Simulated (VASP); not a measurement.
Here is a VASP 6.6.1 calculation.

INCAR

```
ALGO     = Normal         # electronic algorithm
EDIFF    = 1E-7           # SCF threshold, eV
EDIFFG   = -0.01          # ionic threshold
ENCUT    = 600            # plane-wave cutoff, eV
GGA      = PE             # functional
GGA_COMPAT= F            
IBRION   = 2              # ionic algorithm
ISIF     = 3              # what is computed and relaxed
ISMEAR   = 0              # smearing method
IVDW     = 12             # dispersion correction
LASPH    = T              # aspherical terms in the spheres
LCHARG   = F              # write CHGCAR
LREAL    = F              # projectors in reciprocal space
LWAVE    = F              # write WAVECAR
NELM     = 120            # most SCF steps
NELMIN   = 4            
NSW      = 80             # ionic steps
PREC     = Accurate       # precision mode
SIGMA    = 0.1            # smearing width, eV
```

The input KPOINTS:

```
k-points
0
Gamma
  5 5 5
```

File POSCAR:

```
RbRe3
1.0
    0.0000000000      4.0600000000      4.0600000000
    4.0600000000      0.0000000000      4.0600000000
    4.0600000000      4.0600000000      0.0000000000
Rb Re
1 3
Direct
    0.0000000000      0.0000000000      0.0000000000
    0.5000000000      0.5000000000      0.5000000000
    0.2500000000      0.2500000000      0.2500000000
    0.7500000000      0.7500000000      0.7500000000
```

Potentials or basis: VASP PAW PBE potentials, release 64 (Rb_sv, Re).

Command:

```console
$ cat potpaw_PBE.64/Rb_sv/POTCAR potpaw_PBE.64/Re/POTCAR > POTCAR
$ mpirun -np 1 vasp_std > vasp.out
```

Question: What does it give for the dispersion energy per atom?

Answer: -0.562 eV.

Question: Estimate the space group after relaxing (to 0.1 Å).

Answer: Fm-3m (No. 225).

Question: Estimate the relaxed cell.

Answer: a = 4.557 Å, b = 4.557 Å, c = 4.557 Å, α = 60.00°, β = 60.00°, γ = 60.00°.

Final structure:
```xyz
4
Lattice="0.0000 3.2226 3.2226 3.2226 0.0000 3.2226 3.2226 3.2226 0.0000" Properties=species:S:1:pos:R:3 pbc="T T T"
Rb    0.0000    0.0000    0.0000
Re    3.2226    3.2226    3.2226
Re    1.6113    1.6113    1.6113
Re    4.8339    4.8339    4.8339
```

The PBE+D3(BJ) cell relaxation behind this (4 atoms in its input) took 11 min (wall time) on one MPI rank of Intel Xeon 8259CL. The host was shared, so the time is rough.
